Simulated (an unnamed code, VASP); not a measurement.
**Two plane-wave programs on Ti2B3**

```xyz
10
Lattice="4.9574 0.0000 0.0000 0.0000 3.1112 0.0000 -0.4265 0.0000 6.3514" Properties=species:S:1:pos:R:3 pbc="T T T"
Ti    1.2186    0.0000    2.7439
Ti    1.0045    0.0000    5.9361
Ti    2.9315    1.5556    1.3125
Ti    2.7193    1.5556    4.4772
B     4.5450    0.0000    1.4016
B     4.3405    0.0000    4.5788
B     0.2338    1.5556    4.2732
B     0.3806    1.5556    1.0472
B     3.5588    0.0000    6.1678
B     3.7892    0.0000    2.9946
```

Change from the starting cell: the structure that the rattled cell fell into.

Alike in both runs: task single point; functional PBE; k mesh 4 × 6 × 4; occupations gaussian, width 0.1 eV; no spin polarisation.

|  | VASP | unnamed code |
| --- | --- | --- |
| version | VASP 6.6.1 | unnamed code |
| potentials or method | VASP PAW PBE potentials, release 64 (Ti_sv, B), cutoff 520 eV | scalar-relativistic, plane waves, PAW |
| valence electrons in the cell | 66 | 66 |

|  | VASP | unnamed code | unnamed code less VASP |
| --- | --- | --- | --- |
| gap on the k mesh at the Fermi level (eV) | none | none | - |
| pressure (GPa) | 4.9 | 4.9 | -0.01 |
| traceless stress, the component that is largest in VASP (GPa) | 4.48 | 4.47 | -0.016 |
| rms of the force components (eV/Å) | 0.659 | 0.660 | +0.0009 |

Atom by atom the forces differ by 0.008 eV/Å (rms over components). A gap of «none» marks a metal or a gap that the smearing closes. With one functional, cell and mesh, what is left measures potentials, basis and numerics.

Cost of the runs:

- unnamed code: 22 s of wall time on 1 thread of an Intel Xeon at 2.5 GHz (Skylake/Cascade Lake), started by `dft run input.yaml --threads 1 --pin off --max-ram 2560MiB --backend cpu --events-out ev --progress --plain --runs-dir out`.

Each run was timed once on a shared host, so it is rough. A time includes anything else that the run computed. The unnamed code was a development build. These times show the scale of the cost.
